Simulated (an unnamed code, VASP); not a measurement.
One calculation of Zr2NbN3, two programs

The input INCAR:

```
SYSTEM = Zr2NbN3
  ALGO = Normal
  EDIFF = 1E-7
  EDIFFG = -0.04
  ENCUT = 600
  GGA = PE
  IBRION = 2
  ISIF = 3
  ISMEAR = 0
  LASPH = .True.
  LCHARG = .False.
  LREAL = .False.
  LWAVE = .False.
  NELM = 100
  NSW = 90
  PREC = Accurate
  SIGMA = 0.1
```

The input KPOINTS:

```
k-points
0
Gamma
  6 6 4
  0 0 0
```

File POSCAR:

```
Zr2NbN3
1.0
    3.3062053200      0.0000000000      0.0000000000
    0.0000000000      3.3062053200      0.0000000000
    0.0000000000      0.0000000000      7.2973297300
Zr Nb N
2 1 3
Direct
    0.0000000000      0.5000000000      0.7365000200
    0.5000000000      0.0000000000      0.2634999800
    0.0000000000      0.0000000000      0.0000000000
    0.5000000000      0.5000000000      0.0000000000
    0.0000000000      0.5000000000      0.3835000100
    0.5000000000      0.0000000000      0.6164999900
```

Input for the unnamed code:

```yaml
crystal:
  lattice:
    - [3.30620532, 0.0, 0.0]
    - [0.0, 3.30620532, 0.0]
    - [0.0, 0.0, 7.29732973]
  atoms:
    - { symbol: Zr, position: [0.0, 0.5, 0.73650002] }
    - { symbol: Zr, position: [0.5, 0.0, 0.26349998] }
    - { symbol: Nb, position: [0.0, 0.0, 0.0] }
    - { symbol: "N", position: [0.5, 0.5, 0.0] }
    - { symbol: "N", position: [0.0, 0.5, 0.38350001] }
    - { symbol: "N", position: [0.5, 0.0, 0.61649999] }
basis:
  ecutwfc: 420
kpoints:
  mp_grid: { grid: [6, 6, 4] }
hamiltonian:
  xc: pbe
scf:
  occupations: { method: gaussian, width: 0.1 }
  lower_state_search: "off"
output:
  forces: true
  stress: true
  eigenvalues: true
relax:
  adjacent_minimum: "off"
  f_tol: 0.04
  max_steps: 70
  cell: { stress_tol: 0.4 }
```

Change from the starting cell: species swapped into the Zr2CuSb3 type (P-4m2, No. 115).

Alike in both runs: task relaxation of cell and atoms; functional PBE; k mesh 6 × 6 × 4; occupations gaussian, width 0.1 eV; no spin polarisation.

```csv
,VASP,unnamed code
version,VASP 6.6.1,unnamed code
potentials or method,"VASP PAW PBE potentials, release 64 (Zr_sv, Nb_sv, N)","scalar-relativistic, plane waves, PAW"
plane-wave cutoff (eV),600,420
valence electrons in the cell,52,52
```

|  | VASP | unnamed code | unnamed code less VASP |
| --- | --- | --- | --- |
| gap on the k mesh at the Fermi level, each at its own relaxed structure (eV) | none | none | - |
| relaxed volume (Å³/atom) | 13.50 | 13.51 | +0.005 |
| relaxed length of the cell vector where the two differ most in proportion (Å) | 8.443 | 8.433 | -0.0104 |

A gap of «none» marks a metal or a gap that the smearing closes.

Run times:

|  | unnamed code | VASP |
| --- | --- | --- |
| wall time | 135 s | not given |
| run on | 1 thread | 1 core |
| processor | Intel Xeon Platinum 8175M (Skylake/Cascade Lake) | Intel Xeon 6975P-C (Granite Rapids) |
| launch command | `dft run input.yaml --threads 1 --pin off --max-ram 2560MiB --backend cpu --events-out ev --progress --plain --runs-dir out` | `mpirun -np 1 vasp_std > vasp.out` |

Each run was timed once on a shared host, so it is rough. The unnamed code's time covers its whole relaxation, of 11 steps. The unnamed code was a development build. These times show the scale of the cost.
